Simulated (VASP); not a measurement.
A run of VASP 6.6.1:

Contents of INCAR:

```
SYSTEM = Si2Ge
PREC     = Accurate       ! precision mode
ENCUT    = 500            ! plane-wave cutoff, eV
EDIFF    = 1E-7           ! SCF threshold, eV
ISMEAR   = 0              ! smearing method
SIGMA    = 0.2            ! smearing width, eV
LREAL    = .False.        ! projectors in reciprocal space
LASPH    = .True.         ! aspherical terms in the spheres
NELM     = 120            ! most SCF steps
ALGO     = Normal         ! electronic algorithm
ISIF     = 3              ! what is computed and relaxed
LWAVE    = .False.        ! write WAVECAR
LCHARG   = .False.        ! write CHGCAR
GGA      = PE             ! functional
IBRION   = 2              ! ionic algorithm
NSW      = 36             ! ionic steps
EDIFFG   = -0.08          ! ionic threshold
GGA_COMPAT= .False.      
NELMIN   = 4
```

File KPOINTS:

```
Automatic mesh
0
Gamma
  6 6 6
  0 0 0
```

Contents of POSCAR:

```
Si2Ge
1.0
   -2.1358722900      2.1358722900      2.7001375600
    2.1358722900     -2.1358722900      2.7001375600
    2.1358722900      2.1358722900     -2.7001375600
Si Ge
2 1
Direct
    0.7500000000      0.2500000000      0.5000000000
    0.2500000000      0.7500000000      0.5000000000
    0.0000000000      0.0000000000      0.0000000000
```

Potentials or basis: VASP PAW PBE potentials, release 64 (Si, Ge_d).

The run is started by

```sh
$ cat potpaw_PBE.64/Si/POTCAR potpaw_PBE.64/Ge_d/POTCAR > POTCAR
$ mpirun -np 1 vasp_std > vasp.out
```

Hardware: 1 thread of Intel Xeon 8481C, on a shared host.

Question: Estimate the wall time of this run.

Answer: It took 2.3 min on 1 thread of Intel Xeon 8481C, with other jobs on the host, peak memory 0.18 GiB. Counts: scf iterations 80, k points 30, ion steps 9.
